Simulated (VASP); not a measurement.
Write the native input for VASP 6.6.1 that does the following.

```yaml
Task: single point
Functional: r2SCAN
Potentials_or_basis: VASP PAW PBE potentials, release 64 (Ni_sv_GW, S, Na_sv, O)
Cutoff: 970 eV
k_mesh: 5 × 5 × 3
Occupations: fermi-dirac, width 0.1 eV
Spin: no spin polarisation
Dipole_correction: no
Mended: yes
Further_INCAR_settings: ALGO = Normal; EDIFF = 1e-06; NBANDS = 56
```

NaNiS2O8:

```
CELL_PARAMETERS angstrom
4.03336 2.59503 0.00000
4.03336 -2.59503 0.00000
0.23419 0.00000 -7.17275
ATOMIC_POSITIONS crystal
Ni 0.00000 0.00000 0.00000
S 0.36190 0.36190 0.77840
S 0.63810 0.63810 0.22160
Na 0.00000 0.00000 0.50000
O 0.24010 0.24010 0.93780
O 0.75990 0.75990 0.06220
O 0.28860 0.28860 0.59790
O 0.71140 0.71140 0.40210
O 0.70280 0.23600 0.79740
O 0.76400 0.29720 0.20260
O 0.29720 0.76400 0.20260
O 0.23600 0.70280 0.79740
```

One way to write it, as run:

POSCAR

```
NaNiS2O8
1.0
    4.0333616100      2.5950312800      0.0000000000
    4.0333616100     -2.5950312800      0.0000000000
    0.2341864200      0.0000000000     -7.1727459300
Ni S Na O
1 2 1 8
Direct
    0.0000000000      0.0000000000      0.0000000000
    0.3619000000      0.3619000000      0.7784000000
    0.6381000000      0.6381000000      0.2216000000
    0.0000000000      0.0000000000      0.5000000000
    0.2401000000      0.2401000000      0.9378000000
    0.7599000000      0.7599000000      0.0622000000
    0.2886000000      0.2886000000      0.5979000000
    0.7114000000      0.7114000000      0.4021000000
    0.7028000000      0.2360000000      0.7974000000
    0.7640000000      0.2972000000      0.2026000000
    0.2972000000      0.7640000000      0.2026000000
    0.2360000000      0.7028000000      0.7974000000
```

INCAR.step1

```
PREC = Accurate ; ENCUT = 970
ISMEAR = -1 ; SIGMA = 0.1
LREAL = F ; LASPH = T
NELM = 120 ; NBANDS = 56
GGA = PE ; ALGO = Normal
EDIFF = 1E-5 ; LWAVE = T
LCHARG = F ; GGA_COMPAT = F
```

INCAR.step2

```
PREC = Accurate ; ENCUT = 970
EDIFF = 1E-6 ; ISMEAR = -1
SIGMA = 0.1 ; LREAL = F
LASPH = T ; NELM = 120
ALGO = Normal ; ISIF = 2
LWAVE = F ; LCHARG = T
METAGGA = R2SCAN ; LMIXTAU = T
LELF = T ; LVHAR = T
NBANDS = 56 ; ISTART = 1
GGA_COMPAT = F
```

KPOINTS

```
regular mesh
0
Gamma
  5 5 3
```

Potentials or basis: VASP PAW PBE potentials, release 64 (Ni_sv_GW, S, Na_sv, O).

Launch:

```sh
$ cat potpaw_PBE.64/Ni_sv_GW/POTCAR potpaw_PBE.64/S/POTCAR potpaw_PBE.64/Na_sv/POTCAR potpaw_PBE.64/O/POTCAR > POTCAR
$ cp INCAR.step1 INCAR
$ mpirun -np 1 vasp_std > vasp.out
$ cp INCAR.step2 INCAR
$ mpirun -np 1 vasp_std > vasp.out
```

Results of the run:

| Item | Value |
| --- | --- |
| Pressure | -5.1 GPa |
| Largest force | 1.035 eV/Å |
| Band gap on the k mesh | zero (an odd number of electrons rules out a gap without spin polarisation) |

Caveat: the cell stands under tension; the PAW data sets were made with another functional, which shifts forces and pressure a little; an odd number of electrons without spin polarisation forces a metal; a magnetic or distorted state may lie lower; the run has no spin polarisation; semilocal functionals often make such compounds metallic where correlation or magnetic order opens a gap, which also shifts bond lengths.

It took 24 min on 1 thread of Intel(R) Xeon(R) 6975P-C (Granite Rapids) (shared host), peak memory 0.85 GiB.
